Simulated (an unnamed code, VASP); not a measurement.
**ZrO2 in VASP and in the unnamed code**

File INCAR:

```
PREC = Accurate ; ENCUT = 600
EDIFF = 1E-6 ; ISMEAR = 0
SIGMA = 0.02 ; LREAL = False
LASPH = True ; NELM = 120
ALGO = Normal ; ISIF = 2
LWAVE = False ; LCHARG = False
GGA = PE ; NBANDS = 19
GGA_COMPAT = False
```

File KPOINTS:

```
Automatic mesh
0
Gamma
  8 8 8
```

File POSCAR:

```
ZrO2
1.0
    0.0000000000      2.5578981966      2.5578981966
    2.5578981966      0.0000000000      2.5578981966
    2.5578981966      2.5578981966      0.0000000000
Zr O
1 2
Direct
    0.0000000000      0.0000000000      0.0000000000
    0.2500000000      0.2500000000      0.2500000000
    0.7500000000      0.7500000000      0.7500000000
```

Input for the unnamed code:

```yaml
crystal:
  lattice:
    - [0.0, 2.5578981966, 2.5578981966]
    - [2.5578981966, 0.0, 2.5578981966]
    - [2.5578981966, 2.5578981966, 0.0]
  atoms:
    - { symbol: Zr, position: [0.0, 0.0, 0.0] }
    - { symbol: O, position: [0.25, 0.25, 0.25] }
    - { symbol: O, position: [0.75, 0.75, 0.75] }
basis:
  ecutwfc: 420
kpoints:
  mp_grid: { grid: [8, 8, 8] }
hamiltonian:
  xc: pbe
scf:
  occupations: { method: gaussian, width: 0.02 }
output:
  eigenvalues: true
  states_by_energy: {}
checkpoint:
  read: start.run
  write: ck
  compress: false
  write_wavefunctions: false
  write_every: 100000
```

Alike in both runs: task single point; functional PBE; k mesh 8 × 8 × 8; occupations gaussian, width 0.02 eV; no spin polarisation.

|  | VASP | unnamed code |
| --- | --- | --- |
| version | VASP 6.6.1 | unnamed code |
| potentials or method | VASP PAW PBE potentials, release 64 (Zr_sv, O) | scalar-relativistic, plane waves, PAW |
| plane-wave cutoff (eV) | 600 | 420 |
| valence electrons in the cell | 24 | 24 |

The unnamed code gave:

| Property | Result |
| --- | --- |
| gap on the k mesh at the Fermi level (eV) | 3.32 |
| least direct gap on the mesh (eV) | 3.75 |

Q: What did VASP give for the same quantities?

A: gap on the k mesh at the Fermi level (eV): 3.31; least direct gap on the mesh (eV): 3.74.

The functional is the same, so the differences come from potentials, cutoffs and numerics.

Time and hardware:

- unnamed code: 202 s of wall time on 1 thread of an Intel Xeon 6975P-C (Granite Rapids), started by `dft run input.yaml --threads 1 --pin off --max-ram 3072MiB --backend cpu --events-out ev --progress --plain --runs-dir out`.

Each time is that of a single run on a host shared with other jobs, which can slow it. A run may also have computed things that aren't shown. The unnamed code was a development build.
